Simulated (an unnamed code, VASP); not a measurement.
## One calculation of Ca2C, two programs

File INCAR:

```
  PREC = Accurate
  ENCUT = 520
  EDIFF = 1E-6
  ISMEAR = -1
  SIGMA = 0.02
  LREAL = False
  LASPH = True
  NELM = 100
  ALGO = Normal
  ISIF = 2
  LWAVE = False
  LCHARG = False
  GGA = PE
  NBANDS = 19
```

The input KPOINTS:

```
Automatic mesh
0
Gamma
  8 8 8
```

The input POSCAR:

```
Ca2C
1.0
    0.0834288106      3.2120092072      3.2120092072
    3.2120092072      0.0834288106      3.2120092072
    3.2120092072      3.2120092072      0.0834288106
C Ca
1 2
Direct
    0.0000000000      0.0000000000      0.0000000000
    0.2504703402      0.2504703402      0.2504703402
    0.7495296598      0.7495296598      0.7495296598
```

Input for the unnamed code:

```yaml
crystal:
  lattice:
    - [0.0834288106, 3.2120092072, 3.2120092072]
    - [3.2120092072, 0.0834288106, 3.2120092072]
    - [3.2120092072, 3.2120092072, 0.0834288106]
  atoms:
    - { symbol: C, position: [0.0, 0.0, 0.0] }
    - { symbol: Ca, position: [0.2504703402, 0.2504703402, 0.2504703402] }
    - { symbol: Ca, position: [0.7495296598, 0.7495296598, 0.7495296598] }
kpoints:
  mp_grid: { grid: [8, 8, 8] }
  band_path:
    path:
      - [0.0, 0.0, 0.0]
      - [0.5, 0.0, 0.5]
      - [0.625, 0.25, 0.625]
      - [0.375, 0.375, 0.75]
      - [0.5, 0.5, 0.5]
      - [0.5, 0.25, 0.75]
      - [0.0, 0.5, 0.5]
    npoints: 1
hamiltonian:
  xc: pbe
scf:
  occupations: { method: fermi_dirac, width: 0.02 }
  n_extra_bands: 4
output:
  forces: true
  stress: true
  eigenvalues: true
```

Change from the starting cell: shear_111 strain +4.0%.

Alike in both runs: task single point; functional PBE; k mesh 8 × 8 × 8; occupations fermi-dirac, width 0.02 eV; no spin polarisation.

```csv
,VASP,unnamed code
version,VASP 6.6.1,unnamed code
potentials or method,"VASP PAW PBE potentials, release 64 (C, Ca_sv)","plane waves, PAW"
plane-wave cutoff (eV),520,420
valence electrons in the cell,24,24
```

|  | VASP | unnamed code | unnamed code less VASP |
| --- | --- | --- | --- |
| pressure (GPa) | -1.1 | -1.2 | -0.18 |
| traceless stress, the component that is largest in VASP (GPa) | -0.26 | -0.25 | +0.008 |

How long it took:

|  | unnamed code | VASP |
| --- | --- | --- |
| wall time | 2.7 s | not given |
| run on | 2 threads | 1 core |
| processor | Arm Neoverse V1 | AMD EPYC 7R43 (Zen 3) |
| launch command | `dft run input.yaml --threads 2 --pin off --max-ram 2211MiB --backend cpu --events-out ev --progress --plain --runs-dir out` | `mpirun -np 1 vasp_std > vasp.out` |

Each run was timed once on a host shared with other jobs, which can slow it. A run may also have computed things that aren't shown. The unnamed code was a development build. These times show the scale of the cost.
